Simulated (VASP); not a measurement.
A run of VASP 6.6.1 is set up as follows.

INCAR

```
PREC = Accurate
ENCUT = 520
EDIFF = 1E-6
ISMEAR = -1
SIGMA = 0.05
LREAL = False
LASPH = True
NELM = 80
ALGO = Normal
ISIF = 2
LWAVE = False
LCHARG = True
GGA = PE
LELF = True
LVHAR = True
NBANDS = 36
```

File KPOINTS:

```
Automatic mesh
0
Gamma
  7 7 7
```

The input POSCAR:

```
Ge
1.0
    0.0000000000      2.8857400000      5.1156650000
    2.6304970000      0.0000000000      5.1156650000
    2.6304970000      2.8857400000      0.0000000000
Ge
4
Direct
    0.7264900000      0.2735100000      0.7264900000
    0.2735100000      0.7264900000      0.2735100000
    0.2181330000      0.2181330000      0.7818670000
    0.7818670000      0.7818670000      0.2181330000
```

Potentials or basis: VASP PAW PBE potentials, release 64 (Ge_d).

Launch:

```bash
$ cat potpaw_PBE.64/Ge_d/POTCAR > POTCAR
$ mpirun -np 1 vasp_std > vasp.out
```

Question: What does it give for the band gap on the k mesh?

Answer: Zero (bands 28 and 29 overlap by 2.71 eV).

Question: Predict the pressure.

Answer: 0.0 GPa.

Stress tensor (GPa, compression positive):
```
-0.48  0.00  0.00
 0.00  0.46  0.00
 0.00  0.00 -0.02
```

Run time: the PBE single point behind this (4 atoms in its input) took 4.7 min on one MPI rank of Intel Xeon 6975P-C. The host was shared with other jobs.
